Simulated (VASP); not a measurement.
Set up this calculation in VASP 6.6.1, as the native input.

```
Task                   : single point
Functional             : PBEsol
Potentials or basis    : VASP PAW PBE potentials, release 64 (Co, O)
Cutoff                 : 600 eV
k mesh                 : 7 × 7 × 7
Occupations            : gaussian, width 0.05 eV
Spin                   : collinear spin, ferromagnetic start
Starting moments       : [2.75, 0.2] μB
Hubbard terms          : Co d U = 4.0 eV, J = 0.9 eV
Dipole correction      : no
LDAUTYPE               : 1
Hund's J               : 0.9
Further INCAR settings : ALGO = Normal; EDIFF = 1e-06; NBANDS = 18
```

The structure of CoO lies in POSCAR:

```
CoO
1.0
    0.0000000000      2.3436418400      2.3436418400
    2.3436418400      0.0000000000      2.3436418400
    2.3436418400      2.3436418400      0.0000000000
Co O
1 1
Direct
    0.0000000000      0.0000000000      0.0000000000
    0.2500000000      0.2500000000      0.2500000000
```

The input as run:

INCAR

```
  PREC = Accurate
  ENCUT = 600
  EDIFF = 1E-6
  ISMEAR = 0
  SIGMA = 0.05
  LREAL = False
  LASPH = True
  NELM = 200
  ALGO = Normal
  ISIF = 2
  LWAVE = False
  LCHARG = True
  ISPIN = 2
  MAGMOM = 2.75 0.2
  LORBIT = 11
  LMAXMIX = 4
  LDAU = True
  LDAUTYPE = 1
  LDAUL = 2 -1
  LDAUU = 4 0
  LDAUJ = 0.9 0
  LDAUPRINT = 1
  GGA = PS
  LELF = True
  LVHAR = True
  NBANDS = 18
  GGA_COMPAT = False
```

KPOINTS

```
Automatic mesh
0
Gamma
  7 7 7
```

Potentials or basis: VASP PAW PBE potentials, release 64 (Co, O).

Command:

```bash
$ cat potpaw_PBE.64/Co/POTCAR potpaw_PBE.64/O/POTCAR > POTCAR
$ mpirun -np 1 vasp_std > vasp.out
```

It gave:

```
Pressure                                              : -10.9 GPa
Band gap on the k mesh                                : 0.53 eV
Net moment                                            : 3.00 μB per cell
Site moments                                          : Co +2.71; O +0.17 μB
Valence electrons inside the program's atomic spheres : Co 7.81; O 4.96
```

Caveat: the cell stands under tension; the PAW data sets were made with another functional, which shifts forces and pressure a little; a cell with one magnetic atom can't hold antiferromagnetic order, which such compounds often take.

Run time: 36 s on 1 thread of Intel Xeon 8481C, on a shared host, peak memory 0.18 GiB.
